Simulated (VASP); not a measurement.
# HfTe2 in VASP: further runs, part 2 of 2

VASP 6.6.1. The steps go on from the part before.

## Step 3: Single point, PBE+D3(BJ)

Contents of INCAR:

```
PREC     = Accurate       # precision mode
ENCUT    = 400            # plane-wave cutoff, eV
EDIFF    = 1E-6           # SCF threshold, eV
ISMEAR   = 0              # smearing method
SIGMA    = 0.1            # smearing width, eV
LREAL    = F              # projectors in reciprocal space
LASPH    = T              # aspherical terms in the spheres
NELM     = 120            # most SCF steps
ALGO     = Normal         # electronic algorithm
ISIF     = 2              # what is computed and relaxed
LWAVE    = F              # write WAVECAR
LCHARG   = F              # write CHGCAR
LDIPOL   = T            
IDIPOL   = 3            
DIPOL    = 0.5 0.5 0.500
GGA      = PE             # functional
IVDW     = 12             # dispersion correction
NBANDS   = 18             # bands
GGA_COMPAT= F            
NELMDL   = -8
```

Contents of KPOINTS:

```
Automatic mesh
0
Gamma
  12 12 1
```

Contents of POSCAR:

```
HfTe2
1.0
    3.5920000000      0.0000000000      0.0000000000
   -1.7960000000      3.1107632504      0.0000000000
    0.0000000000      0.0000000000     32.0000000000
Hf Te
1 2
Direct
    0.0000000000      0.0000000000      0.5000000000
    0.3333333333      0.6666666667      0.5502656250
    0.6666666667      0.3333333333      0.4497343750
```

Potentials or basis: VASP PAW PBE potentials, release 64 (Hf_pv, Te).

Started as:

```bash
$ cat potpaw_PBE.64/Hf_pv/POTCAR potpaw_PBE.64/Te/POTCAR > POTCAR
$ mpirun -np 1 vasp_std > vasp.out
```

Wall time 3.1 min (1 thread of Intel Xeon 8481C, shared host); peak memory 0.36 GiB.

Results (log left out):

```yaml
Free_energy: -17.8576 eV
Largest_force: 4.538 eV/Å
Band_gap_on_the_k_mesh: zero (bands 11 and 12 overlap by 1.20 eV)
Dispersion_energy_per_atom: -0.375 eV
```

Forces in eV/Å, atoms in the order of the input:
```
Hf   0.000  0.000  0.000
Te   0.000  0.000  4.538
Te   0.000  0.000 -4.538
```

Levels at points of the mesh, in eV from the Fermi level:
| k point | band 9 | band 10 | band 11 | band 12 | band 13 | band 14 |
| --- | --- | --- | --- | --- | --- | --- |
| (0.00, 0.00, 0.00) | -1.59 | 1.09 | 1.09 | 1.11 | 1.32 | 1.32 |
| (0.50, 0.00, 0.00) | -2.56 | -1.82 | -0.67 | -0.11 | 3.44 | 3.76 |

Caveat: spin-orbit coupling is left out, which moves the levels of the heavy elements.

## Step 4: Single point, PBE+D3(BJ)

This run uses another cell than the first one.

Contents of INCAR:

```
PREC = Accurate
ENCUT = 400
EDIFF = 1E-6
ISMEAR = 0
SIGMA = 0.1
LREAL = False
LASPH = True
NELM = 120
ALGO = Normal
ISIF = 2
LWAVE = False
LCHARG = True
LDIPOL = True
IDIPOL = 3
DIPOL = 0.5 0.5 0.500
GGA = PE
IVDW = 12
LELF = True
LVHAR = True
LVACPOTAV = True
NBANDS = 18
GGA_COMPAT = False
NELMDL = -8
```

Contents of KPOINTS:

```
regular mesh
0
Gamma
  12 12 1
```

Contents of POSCAR:

```
HfTe2
1.0
    4.2170000000      0.0000000000      0.0000000000
   -2.1085000000      3.6520291278      0.0000000000
    0.0000000000      0.0000000000     32.0000000000
Hf Te
1 2
Direct
    0.0000000000      0.0000000000      0.5000000000
    0.3333333333      0.6666666667      0.5599843750
    0.6666666667      0.3333333333      0.4400156250
```

Potentials or basis: VASP PAW PBE potentials, release 64 (Hf_pv, Te).

Started as:

```bash
$ cat potpaw_PBE.64/Hf_pv/POTCAR potpaw_PBE.64/Te/POTCAR > POTCAR
$ mpirun -np 1 vasp_std > vasp.out
```

OUTCAR:

```text
PREC = Accurate
   ENCUT = 400
   EDIFF = 1E-6
   ISMEAR = 0
   LREAL = False
   LASPH = True
   NELM = 120
   ISIF = 2
   GGA = PE
   IVDW = 12
   NELMDL = -8
 IVDW          = 12

 ion  position               nearest neighbor table
   1  0.000  0.000  0.500-   2 3.10   3 3.10   3 3.10   2 3.10   3 3.10   2 3.10
   2  0.333  0.667  0.560-   1 3.10   1 3.10   1 3.10
   3  0.667  0.333  0.440-   1 3.10   1 3.10   1 3.10

  LATTYP: Found a hexagonal cell.
 ALAT       =     4.2170000000
 C/A-ratio  =     7.5883329381

  Lattice vectors:

 A1 = (   4.2170000000,   0.0000000000,   0.0000000000)
[... 590 lines left out ...]
  --------------------------------------------------------------------------------------
  -------------------------------------------------------------------------------------
  Total      -6.21625    -6.21625    -6.98346     0.00000     0.00000     0.00000
  in kB     -20.20930   -20.20930   -22.70353     0.00000     0.00000     0.00000
  external pressure =      -21.04 kB  Pullay stress =        0.00 kB

 VOLUME and BASIS-vectors are now :
 -----------------------------------------------------------------------------
  energy-cutoff  :      400.00
  volume of cell :      492.82
      direct lattice vectors                 reciprocal lattice vectors
     4.217000000  0.000000000  0.000000000     0.237135404  0.136910190  0.000000000
    -2.108500000  3.652029128  0.000000000     0.000000000  0.273820379  0.000000000
     0.000000000  0.000000000 32.000000000     0.000000000  0.000000000  0.031250000

 POSITION                                       TOTAL-FORCE (eV/Angst)
 -----------------------------------------------------------------------------------
      0.00000      0.00000     16.00000         0.000000      0.000000      0.000000
     -0.00000      2.43469     17.91950        -0.000000      0.000000     -1.814264
      2.10850      1.21734     14.08050         0.000000     -0.000000      1.814264
 -----------------------------------------------------------------------------------
    total drift:                               -0.000000      0.000000      0.000000

  FREE ENERGIE OF THE ION-ELECTRON SYSTEM (eV)
  ---------------------------------------------------
  free  energy   TOTEN  =       -18.7893573391 eV

  energy  without entropy=      -18.7865001976  energy(sigma->0) =      -18.78792877

 vacuum level on the upper side and lower side of the slab         1.917         1.917
```

Run time: 3.7 min. Hardware: 1 thread of Intel Xeon 8481C, shared host; peak memory 0.47 GiB.

What came out:

* Free energy: -18.7894 eV
* Largest force: 1.814 eV/Å
* Band gap on the k mesh: 0.02 eV (least direct gap 0.74 eV)
* Dispersion energy per atom: -0.251 eV

Forces on the atoms (eV/Å):
```
Hf   0.000  0.000  0.000
Te   0.000  0.000 -1.814
Te   0.000  0.000  1.814
```

Caveat: the smearing spreads over this small gap; semilocal functionals underestimate gaps, and a narrow one can read as zero; spin-orbit coupling is left out, which moves the levels of the heavy elements.

## Step 5: Single point, PBE+D3(BJ)

This run uses another cell than the first one.

Contents of INCAR:

```
SYSTEM = HfTe2
PREC     = Accurate       ! precision mode
ENCUT    = 400            ! plane-wave cutoff, eV
EDIFF    = 1E-6           ! SCF threshold, eV
ISMEAR   = 0              ! smearing method
SIGMA    = 0.1            ! smearing width, eV
LREAL    = .False.        ! projectors in reciprocal space
LASPH    = .True.         ! aspherical terms in the spheres
NELM     = 120            ! most SCF steps
ALGO     = Normal         ! electronic algorithm
ISIF     = 2              ! what is computed and relaxed
LWAVE    = .False.        ! write WAVECAR
LCHARG   = .True.         ! write CHGCAR
LDIPOL   = .True.       
IDIPOL   = 3            
DIPOL    = 0.5 0.5 0.500
GGA      = PE             ! functional
IVDW     = 12             ! dispersion correction
LELF     = .True.         ! ELF
LVHAR    = .True.       
LVACPOTAV= .True.       
NBANDS   = 18             ! bands
GGA_COMPAT= .False.      
NELMDL   = -8
```

Contents of KPOINTS:

```
regular mesh
0
Gamma
  12 12 1
  0 0 0
```

Contents of POSCAR:

```
HfTe2
1.0
    4.1130000000      0.0000000000      0.0000000000
   -2.0565000000      3.5619624858      0.0000000000
    0.0000000000      0.0000000000     32.0000000000
Hf Te
1 2
Direct
    0.0000000000      0.0000000000      0.5000000000
    0.3333333333      0.6666666667      0.5541562500
    0.6666666667      0.3333333333      0.4458437500
```

Started as:

```bash
$ cat potpaw_PBE.64/Hf_pv/POTCAR potpaw_PBE.64/Te/POTCAR > POTCAR
$ mpirun -np 1 vasp_std > vasp.out
```

It took 5.8 min on 1 thread of Intel Xeon (Emerald Rapids), shared host; peak memory 0.44 GiB.

The run converged. Its results:

- Free energy: -19.4389 eV
- Largest force: 0.309 eV/Å
- Band gap on the k mesh: 0.06 eV (least direct gap 0.72 eV)
- Dispersion energy per atom: -0.276 eV

Forces in eV/Å, atoms in the order of the input:
```
Hf   0.000  0.000  0.000
Te   0.000  0.000 -0.309
Te   0.000  0.000  0.309
```

Levels at points of the mesh, in eV from the valence-band top:
```csv
k point,band 9,band 10,band 11,band 12,band 13,band 14
"(0.00, 0.00, 0.00)",-1.23,0.00,0.00,0.72,0.72,0.98
"(0.50, 0.00, 0.00)",-2.28,-1.77,-1.30,0.06,1.92,1.97
```

Caveat: the smearing spreads over this small gap; semilocal functionals underestimate gaps, and a narrow one can read as zero; spin-orbit coupling is left out, which moves the levels of the heavy elements.

## Step 6: Single point, PBE+D3(BJ)

This run uses another cell than the first one.

Contents of INCAR:

```
SYSTEM = HfTe2
PREC = Accurate ; ENCUT = 400
EDIFF = 1E-6 ; ISMEAR = 0
SIGMA = 0.1 ; LREAL = .FALSE.
LASPH = .TRUE. ; NELM = 120
ALGO = Normal ; ISIF = 2
LWAVE = .FALSE. ; LCHARG = .FALSE.
LDIPOL = .TRUE. ; IDIPOL = 3
DIPOL = 0.5 0.5 0.500 ; GGA = PE
IVDW = 12 ; NBANDS = 18
GGA_COMPAT = .FALSE. ; NELMDL = -8
```

Contents of KPOINTS:

```
Automatic mesh
0
G
  12 12 1
  0 0 0
```

Contents of POSCAR:

```
HfTe2
1.0
    3.9050000000      0.0000000000      0.0000000000
   -1.9525000000      3.3818292018      0.0000000000
    0.0000000000      0.0000000000     32.0000000000
Hf Te
1 2
Direct
    0.0000000000      0.0000000000      0.5000000000
    0.3333333333      0.6666666667      0.5580312500
    0.6666666667      0.3333333333      0.4419687500
```

Potentials or basis: VASP PAW PBE potentials, release 64 (Hf_pv, Te).

Started as:

```bash
$ cat potpaw_PBE.64/Hf_pv/POTCAR potpaw_PBE.64/Te/POTCAR > POTCAR
$ mpirun -np 1 vasp_std > vasp.out
```

Wall time 4.4 min (1 thread of Intel Xeon 8481C, shared host); peak memory 0.47 GiB.

Results (log left out):

| Property | Result |
| --- | --- |
| Free energy | -19.5282 eV |
| Largest force | 0.589 eV/Å |
| Band gap on the k mesh | zero (bands 11 and 12 overlap by 0.63 eV) |
| Dispersion energy per atom | -0.300 eV |

Forces on the atoms (eV/Å):
```
Hf   0.000  0.000  0.000
Te   0.000  0.000 -0.589
Te   0.000  0.000  0.589
```

Levels at points of the mesh, in eV from the Fermi level:
```tsv
k point	band 9	band 10	band 11	band 12	band 13	band 14
(0.00, 0.00, 0.00)	-1.65	0.54	0.54	0.84	1.05	1.05
(0.50, 0.00, 0.00)	-2.00	-1.90	-0.86	-0.10	2.64	2.80
```

Caveat: spin-orbit coupling is left out, which moves the levels of the heavy elements.

## Step 7: Summary

```csv
cell,gap on the mesh (eV),largest force (eV/Å)
"a = 3.592, b = 3.592, c = 32.000 Å, angles 90.0, 90.0, 120.0°, 3 atoms, atomic positions A",none,0.88
"a = 3.592, b = 3.592, c = 32.000 Å, angles 90.0, 90.0, 120.0°, 3 atoms, atomic positions B",none,4.54
"a = 4.217, b = 4.217, c = 32.000 Å, angles 90.0, 90.0, 120.0°, 3 atoms, atomic positions C",0.02,1.81
"a = 4.113, b = 4.113, c = 32.000 Å, angles 90.0, 90.0, 120.0°, 3 atoms, atomic positions D",0.06,0.31
"a = 3.905, b = 3.905, c = 32.000 Å, angles 90.0, 90.0, 120.0°, 3 atoms, atomic positions A",none,0.59
```

Alike in all rows: task single point; level PBE+D3(BJ); potentials or basis VASP PAW PBE potentials, release 64 (Hf_pv, Te); no spin polarisation; k mesh 12 × 12 × 1; cutoff (eV) 400; smearing gaussian 0.1 eV.

Caveats: spin-orbit coupling is left out, which moves the levels of the heavy elements; the smearing spreads over this small gap (at least some runs); semilocal functionals underestimate gaps, and a narrow one can read as zero (at least some runs).

Absolute energies hang on the potentials; compare differences alone.
